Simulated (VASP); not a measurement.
A run of VASP 6.6.1:

INCAR

```
  ALGO = Normal
  EDIFF = 1E-6
  ENCUT = 1130
  GGA = PE
  GGA_COMPAT = False
  ISIF = 2
  ISMEAR = 0
  LASPH = True
  LCHARG = False
  LREAL = Auto
  LWAVE = False
  NBANDS = 60
  NELM = 120
  PREC = Accurate
  SIGMA = 0.1
```

KPOINTS

```
k-points
0
Gamma
  4 4 4
```

The input POSCAR:

```
Na2MgScC6N6
1.0
    0.0000000000      5.6131118680      5.6131118680
    5.6131118680      0.0000000000      5.6131118680
    5.6131118680      5.6131118680      0.0000000000
Na Mg Sc C N
2 1 1 6 6
Direct
    0.2500000000      0.2500000000      0.2500000000
    0.7500000000      0.7500000000      0.7500000000
    0.5000000000      0.5000000000      0.5000000000
    0.0000000000      0.0000000000      0.0000000000
    0.7947730430      0.2052269570      0.2052269570
    0.2052269570      0.7947730430      0.2052269570
    0.2052269570      0.2052269570      0.7947730430
    0.2052269570      0.7947730430      0.7947730430
    0.7947730430      0.2052269570      0.7947730430
    0.7947730430      0.7947730430      0.2052269570
    0.6902148240      0.3097851760      0.3097851760
    0.3097851760      0.6902148240      0.3097851760
    0.3097851760      0.3097851760      0.6902148240
    0.3097851760      0.6902148240      0.6902148240
    0.6902148240      0.3097851760      0.6902148240
    0.6902148240      0.6902148240      0.3097851760
```

Potentials or basis: VASP PAW PBE potentials, release 64 (Na_sv, Mg_sv, Sc_sv, C, N).

Command:

```console
$ cat potpaw_PBE.64/Na_sv/POTCAR potpaw_PBE.64/Mg_sv/POTCAR potpaw_PBE.64/Sc_sv/POTCAR potpaw_PBE.64/C/POTCAR potpaw_PBE.64/N/POTCAR > POTCAR
$ mpirun -np 1 vasp_std > vasp.out
```

Hardware: 1 thread of Intel(R) Xeon(R) Platinum 8488C (Sapphire Rapids), on a shared host.

Question: How long does it take, and how much memory?

Answer: Run time: 27 min on 1 thread of Intel(R) Xeon(R) Platinum 8488C (Sapphire Rapids), on a shared host, peak memory 1.5 GiB. Counts: scf iterations 16, k points 8.
